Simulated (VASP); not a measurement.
# Ti (a cell with a defect) in VASP: single point with r2SCAN

Aim: the single point of Ti (a cell with a defect) with r2SCAN.

Everything below comes from runs of VASP 6.6.1. Logs are shortened: lines on timing, memory, paths and dates and some standing lists are left out, and cuts for length are marked.

### Step 1. The cell of the first run

The cell holds a defect, 15 atoms: a = 5.879 Å, b = 5.879 Å, c = 9.297 Å, α = 90.00°, β = 90.00°, γ = 120.00°.

### Step 2. Single point, r2SCAN

Input file POSCAR:

```
Ti
1.0
    5.8787149800      0.0000000600      0.0000000000
   -2.9393575400      5.0911164800      0.0000000000
    0.0000000000      0.0000000000      9.2970418700
Ti
15
Direct
    0.1719016300      0.3370730200      0.1234489600
    0.3656641000      0.1850566100      0.3676067600
    0.3655039200      0.1853679200      0.8796031800
    0.1689789300      0.8434364800      0.1234418300
    0.3160703000      0.6659538500      0.3710727700
    0.1165651700      0.9371145100      0.6235446000
    0.3155077900      0.6658174400      0.8756665200
    0.6895115100      0.3382287900      0.1237964700
    0.8468554800      0.1522998400      0.3836769200
    0.7148437500      0.3670382900      0.6237069300
    0.8460294500      0.1522384800      0.8639227500
    0.6570656200      0.8331971100      0.1234689800
    0.8378199600      0.6804423400      0.3735404500
    0.5884189800      0.7817123600      0.6234801800
    0.8369631200      0.6795099400      0.8738099000
```

Input file INCAR.step1:

```
ALGO     = Normal         # electronic algorithm
EDIFF    = 1E-5           # SCF threshold, eV
ENCUT    = 440            # plane-wave cutoff, eV
GGA      = PE             # functional
GGA_COMPAT= F            
ISMEAR   = 1              # smearing method
LASPH    = T              # aspherical terms in the spheres
LCHARG   = F              # write CHGCAR
LREAL    = F              # projectors in reciprocal space
LWAVE    = T              # write WAVECAR
NBANDS   = 103            # bands
NELM     = 120            # most SCF steps
PREC     = Accurate       # precision mode
SIGMA    = 0.1            # smearing width, eV
```

Input file INCAR.step2:

```
ALGO     = Normal         # electronic algorithm
EDIFF    = 1E-6           # SCF threshold, eV
ENCUT    = 440            # plane-wave cutoff, eV
GGA_COMPAT= F            
ISIF     = 2              # what is computed and relaxed
ISMEAR   = 1              # smearing method
ISTART   = 1            
LASPH    = T              # aspherical terms in the spheres
LCHARG   = F              # write CHGCAR
LMIXTAU  = T            
LREAL    = F              # projectors in reciprocal space
LWAVE    = F              # write WAVECAR
METAGGA  = R2SCAN         # meta-GGA
NBANDS   = 103            # bands
NELM     = 120            # most SCF steps
PREC     = Accurate       # precision mode
SIGMA    = 0.1            # smearing width, eV
```

Input file KPOINTS:

```
k-points
0
Gamma
  4 4 2
```

Potentials or basis: VASP PAW PBE potentials, release 64 (Ti_sv).

On the command line:

```console
$ cat potpaw_PBE.64/Ti_sv/POTCAR > POTCAR
$ cp INCAR.step1 INCAR
$ mpirun -np 1 vasp_std > vasp.out
$ cp INCAR.step2 INCAR
$ mpirun -np 1 vasp_std > vasp.out
```

OUTCAR:

```text
EDIFF = 1E-6
   ENCUT = 440
   ISIF = 2
   ISMEAR = 1
   ISTART = 1
   LASPH = T
   LREAL = F
   METAGGA = R2SCAN
   NELM = 120
   PREC = Accurate

 ion  position               nearest neighbor table
   1  0.172  0.337  0.123-   8 2.84   5 2.85   7 2.85   3 2.87   2 2.88  12 2.88   4 2.89
   2  0.366  0.185  0.368-   6 2.79   8 2.80  13 2.85   4 2.86   1 2.88   5 2.92
   3  0.366  0.185  0.880-   6 2.79   8 2.81  15 2.84   4 2.86   1 2.87   7 2.92
   4  0.169  0.843  0.123-   7 2.84   5 2.84   3 2.86   2 2.86  15 2.87  13 2.87   1 2.89   8 2.90
                            12 2.90
   5  0.316  0.666  0.371-  14 2.73   4 2.84   1 2.85  13 2.86  12 2.88   9 2.90   2 2.92
   6  0.117  0.937  0.624-  14 2.76   2 2.79   3 2.79  13 2.81  15 2.81
   7  0.316  0.666  0.876-  14 2.73   4 2.84   1 2.85  15 2.85  12 2.89  11 2.90   3 2.92
   8  0.690  0.338  0.124-   2 2.80   3 2.81   1 2.84  12 2.88   4 2.90  15 2.91  13 2.91
   9  0.847  0.152  0.384-  13 2.75  10 2.86   5 2.90  12 2.92
  10  0.715  0.367  0.624-  15 2.82  13 2.83  11 2.85   9 2.86  14 2.88
  11  0.846  0.152  0.864-  15 2.75  10 2.85   7 2.90  12 2.91
  12  0.657  0.833  0.123-  15 2.88   8 2.88  13 2.88   5 2.88   1 2.88   7 2.89   4 2.90  11 2.91
                             9 2.92
  13  0.838  0.680  0.374-   9 2.75   6 2.81  10 2.83   2 2.85   5 2.86   4 2.87  12 2.88   8 2.91

  14  0.588  0.782  0.623-   7 2.73   5 2.73   6 2.76  10 2.88
  15  0.837  0.680  0.874-  11 2.75   6 2.81  10 2.82   3 2.84   7 2.85   4 2.87  12 2.88   8 2.91

  LATTYP: Found a hexagonal cell.
 ALAT       =     5.8787149800
 C/A-ratio  =     1.5814751866

  Lattice vectors:

 A1 = (   5.8787149800,   0.0000000600,   0.0000000000)
 A2 = (  -2.9393575400,   5.0911164800,   0.0000000000)
 A3 = (   0.0000000000,   0.0000000000,   9.2970418700)

Analysis of symmetry for initial positions (statically):
=====================================================================
 Subroutine PRICEL returns:
 Original cell was already a primitive cell.

 Routine SETGRP: Setting up the symmetry group for a
 hexagonal supercell.

 Subroutine GETGRP returns: Found  1 space group operations
 (whereof  1 operations were pure point group operations)
 out of a pool of 24 trial point group operations.

The static configuration has the point symmetry C_1 .

Analysis of symmetry for dynamics (positions and initial velocities):
=====================================================================
 Subroutine PRICEL returns:
 Original cell was already a primitive cell.

 Routine SETGRP: Setting up the symmetry group for a
 hexagonal supercell.

 Subroutine GETGRP returns: Found  1 space group operations
 (whereof  1 operations were pure point group operations)
 out of a pool of 24 trial point group operations.

The dynamic configuration has the point symmetry C_1 .

 Subroutine INISYM returns: Found  1 space group operations
 (whereof  1 operations are pure point group operations),
 and found     1 'primitive' translations

----------------------------------------------------------------------------------------

                                     Primitive cell

  volume of cell :     278.2532

  direct lattice vectors                    reciprocal lattice vectors
     5.878714980  0.000000060  0.000000000     0.170105201  0.098210286  0.000000000
    -2.939357540  5.091116480  0.000000000    -0.000000002  0.196420569  0.000000000
     0.000000000  0.000000000  9.297041870     0.000000000  0.000000000  0.107561095

  length of vectors
     5.878714980  5.878714975  9.297041870     0.196420569  0.196420569  0.107561095

  position of ions in fractional coordinates (direct lattice)
     0.171901630  0.337073020  0.123448960
     0.365664100  0.185056610  0.367606760
     0.365503920  0.185367920  0.879603180
     0.168978930  0.843436480  0.123441830
     0.316070300  0.665953850  0.371072770
     0.116565170  0.937114510  0.623544600
     0.315507790  0.665817440  0.875666520
     0.689511510  0.338228790  0.123796470
     0.846855480  0.152299840  0.383676920
     0.714843750  0.367038290  0.623706930
     0.846029450  0.152238480  0.863922750
     0.657065620  0.833197110  0.123468980
[... 33 lines left out ...]
     0.042526300  0.024552571  0.000000000     0.250000000  0.000000000  0.000000000
    -0.000000001  0.049105142  0.000000000     0.000000000  0.250000000  0.000000000
     0.000000000  0.000000000  0.053780547     0.000000000  0.000000000  0.500000000

  Length of vectors
     0.049105142  0.049105142  0.053780547

  Shift w.r.t. Gamma in fractional coordinates (k-lattice)
     0.000000000  0.000000000  0.000000000

 Subroutine IBZKPT returns following result:
 ===========================================

 Found     20 irreducible k-points:

 Following reciprocal coordinates:
            Coordinates               Weight
  0.000000  0.000000  0.000000      1.000000
  0.250000  0.000000  0.000000      2.000000
  0.000000  0.250000  0.000000      2.000000
 -0.250000  0.250000  0.000000      2.000000
  0.500000  0.000000  0.000000      1.000000
  0.000000  0.500000  0.000000      1.000000
[... 12 lines left out ...]
 -0.250000  0.500000  0.500000      2.000000
  0.500000  0.250000  0.500000      2.000000
   k-points           NKPTS =     20   k-points in BZ     NKDIM =     20   number of bands    NBANDS=    103
   number of dos      NEDOS =    301   number of ions     NIONS =     15
   total plane-waves  NPLWV = 102400
   dimension x,y,z NGX =    40 NGY =   40 NGZ =   64
   dimension x,y,z NGXF=    80 NGYF=   80 NGZF=  128
   ions per type =              15
   NGX,Y,Z   is equivalent  to a cutoff of  11.31, 11.31, 11.44 a.u.
   NGXF,Y,Z  is equivalent  to a cutoff of  22.62, 22.62, 22.89 a.u.
 SYSTEM =  unknown system
   PREC   = accura    normal or accurate (medium, high low for compatibility)
   ISTART =      1    job   : 0-new  1-cont  2-samecut
   ICHARG =      0    charge: 1-file 2-atom 10-const
   ISPIN  =      1    spin polarized calculation?
   LNONCOLLINEAR =      F non collinear calculations
   LSORBIT =      F    spin-orbit coupling
   LASPH  =      T    aspherical Exc in radial PAW
   ENCUT  =  440.0 eV  32.34 Ry    5.69 a.u.  10.05 10.05 15.90*2*pi/ulx,y,z
   NELM   =    120;   NELMIN=  2; NELMDL=  0     # of ELM steps
   EDIFF  = 0.1E-05   stopping-criterion for ELM
   LREAL  =      F    real-space projection
   EDIFFG = 0.1E-04   stopping-criterion for IOM
   NSW    =      0    number of steps for IOM
   IBRION =     -1    ionic relax: 0-MD 1-quasi-New 2-CG
   NFREE  =      0    steps in history (QN), initial steepest desc. (CG)
   ISIF   =      2    stress and relaxation
   ISYM   =      2    0-nonsym 1-usesym 2-fastsym
   POTIM  = 0.5000    time-step for ionic-motion
   TEBEG  =    0.0;   TEEND  =   0.0 temperature during run
   PSTRESS=    0.0 pullay stress
   NELECT =     180.0000    total number of electrons
   NUPDOWN=      -1.0000    fix difference up-down
   EMIN   =  10.00;   EMAX   =-10.00  energy-range for DOS
   EFERMI =   0.00;   METHOD = LEGACY
   ISMEAR =     1;   SIGMA  =   0.10  broadening in eV -4-tet -1-fermi 0-gaus
   EFERMI_NEDOS =   21; number of points for ismear=-14 and -15
   IALGO  =     38    algorithm
   IMIX   =      4    mixing-type and parameters
     AMIX     =   0.40;   BMIX     =  1.00
     AMIX_MAG =   1.60;   BMIX_MAG =  1.00
  volume/ion in A,a.u.               =      18.55       125.18
  Fermi-wavevector in a.u.,A,eV,Ry     =   1.415855  2.675579 27.274874  2.004647
  Thomas-Fermi vector in A             =   2.537251
   LORBIT       =      0    0 simple, 1 ext, 2 COOP (PROOUT), +10 PAW based schemes
   METAGGA = R2SCAN    functional components
   LHFCALC =     F    Hartree Fock is set to
   AEXX    =    0.0000 exact exchange contribution
   IVDW    =     0    specifies the selected vdW correction
   LEPSILON=     F    determine dielectric tensor
   LRPA    =     F    only Hartree local field effects (RPA)
 non-spin polarized calculation
 Methfessel and Paxton  Order N= 1 SIGMA  =   0.10
  energy-cutoff  :      440.00
  volume of cell :      278.25
 maximum number of plane-waves:      5868
   NGX = 21   NGY = 21   NGZ = 31

 number of electron     180.0000015 magnetization

 Free energy of the ion-electron system (eV)
  ---------------------------------------------------
  ext. energy  EPLUGINS =         0.00000000
  ---------------------------------------------------
  free energy    TOTEN  =      -191.43759544 eV

  energy without entropy =     -191.42707629  energy(sigma->0) =     -191.43408906

 E-fermi :   7.5339     XC(G=0): -12.0015

 val. band max:        7.5328197298   @ k =  -0.2500   0.5000   0.0000
 cond. band min:       7.5355738905   @ k =   0.0000   0.2500   0.0000
 fundamental gap:      0.0027541607
 Fermi energy:         7.5339334085

 k-point     1 :       0.0000    0.0000    0.0000
  band No.  band energies     occupation
      1     -51.6656      2.00000
      2     -51.6226      2.00000
      3     -51.5901      2.00000
      4     -51.5710      2.00000
      5     -51.5458      2.00000
      6     -51.5208      2.00000
[... 2089 lines left out ...]
    101       8.3700     -0.00000
    102       8.4355     -0.00000
 [bands above 102 left out]

------------------------ aborting loop because EDIFF is reached ----------------------------------------

  FORCE on cell =-STRESS in cart. coord.  units (eV):
  Direction    XX          YY          ZZ          XY          YZ          ZX
  --------------------------------------------------------------------------------------
  -------------------------------------------------------------------------------------
  Total       -7.6002369     -7.0993071     -5.1483087      2.1409729     -0.0063568     -0.0333499
  in kB      -43.7620322    -40.8776875    -29.6438727     12.3276850     -0.0366026     -0.1920279
  external PRESSURE =     -38.0945308 kB  Pullay stress =       0.0000000 kB

 VOLUME and BASIS-vectors are now :
 -----------------------------------------------------------------------------
  energy-cutoff  :      440.00
  volume of cell :      278.25
      direct lattice vectors                 reciprocal lattice vectors
     5.878714980  0.000000060  0.000000000     0.170105201  0.098210286  0.000000000
    -2.939357540  5.091116480  0.000000000    -0.000000002  0.196420569  0.000000000
     0.000000000  0.000000000  9.297041870     0.000000000  0.000000000  0.107561095

 POSITION                                       TOTAL-FORCE (eV/Angst)
 -----------------------------------------------------------------------------------
      0.01978      1.71608      1.14771         0.013633      0.004334      0.003822
      1.60569      0.94214      3.41766        -0.025417      0.004910     -0.024616
      1.60383      0.94373      8.17771        -0.027124     -0.001141      0.017312
     -1.48578      4.29403      1.14764         0.006744      0.018743      0.001041
     -0.09939      3.39045      3.44988        -0.032136     -0.004286     -0.020068
     -2.06926      4.77096      5.79712         0.011899     -0.003490      0.003932
     -0.10230      3.38975      8.14111        -0.028432     -0.005168      0.018888
      3.05927      1.72196      1.15094         0.015252      0.003374     -0.000305
      4.53076      0.77538      3.56706         0.005656     -0.016783      0.005676
      3.12351      1.86863      5.79863         0.062371      0.043222      0.000583
      4.52608      0.77506      8.03193         0.009348     -0.019746     -0.012107
      1.41364      4.24190      1.14790         0.006752      0.017091      0.004796
      2.92524      3.46421      3.47282        -0.005813      0.005471     -0.056067
      1.16142      3.97979      5.79652        -0.007934     -0.064375      0.005194
      2.92294      3.45946      8.12385        -0.004799      0.017844      0.051920
 -----------------------------------------------------------------------------------
    total drift:                               -0.005265      0.001566      0.007028

  FREE ENERGIE OF THE ION-ELECTRON SYSTEM (eV)
  ---------------------------------------------------
  free  energy   TOTEN  =      -191.4375954396 eV

  energy  without entropy=     -191.4270762885  energy(sigma->0) =     -191.43408906
```

It took 36 min on 1 thread of Intel Xeon Platinum 8488C (Sapphire Rapids), shared host; peak memory 0.51 GiB.

Results:

```
Free energy            : -191.4376 eV
Pressure               : -3.8 GPa
Largest force          : 0.076 eV/Å
Band gap on the k mesh : zero (bands 90 and 91 overlap by 0.40 eV)
```

Forces in eV/Å, atoms in the order of the input:
```
Ti   0.014  0.004  0.004
Ti  -0.025  0.005 -0.025
Ti  -0.027 -0.001  0.017
Ti   0.007  0.019  0.001
Ti  -0.032 -0.004 -0.020
Ti   0.012 -0.003  0.004
Ti  -0.028 -0.005  0.019
Ti   0.015  0.003  0.000
Ti   0.006 -0.017  0.006
Ti   0.062  0.043  0.001
Ti   0.009 -0.020 -0.012
Ti   0.007  0.017  0.005
Ti  -0.006  0.005 -0.056
Ti  -0.008 -0.064  0.005
Ti  -0.005  0.018  0.052
```

Levels at points of the mesh, in eV from the Fermi level:
```csv
k point,band 88,band 89,band 90,band 91,band 92,band 93
"(0.00, 0.00, 0.00)",0.10,0.13,0.25,0.47,0.48,0.76
"(0.50, 0.00, 0.00)",-0.35,-0.27,-0.20,-0.01,0.05,0.13
"(0.00, 0.50, 0.00)",-0.25,-0.16,-0.11,-0.06,0.02,0.09
"(0.50, 0.50, 0.00)",-0.32,-0.19,-0.10,-0.03,0.12,0.17
"(0.00, 0.00, 0.50)",-0.15,0.27,0.32,0.55,0.56,0.71
"(0.50, 0.00, 0.50)",-0.17,-0.08,-0.04,0.02,0.06,0.06
"(0.00, 0.50, 0.50)",-0.18,-0.16,-0.12,-0.01,0.04,0.17
"(0.50, 0.50, 0.50)",-0.23,-0.14,-0.12,0.04,0.08,0.15
```

Caveat: the PAW data sets were made with another functional, which shifts forces and pressure a little.
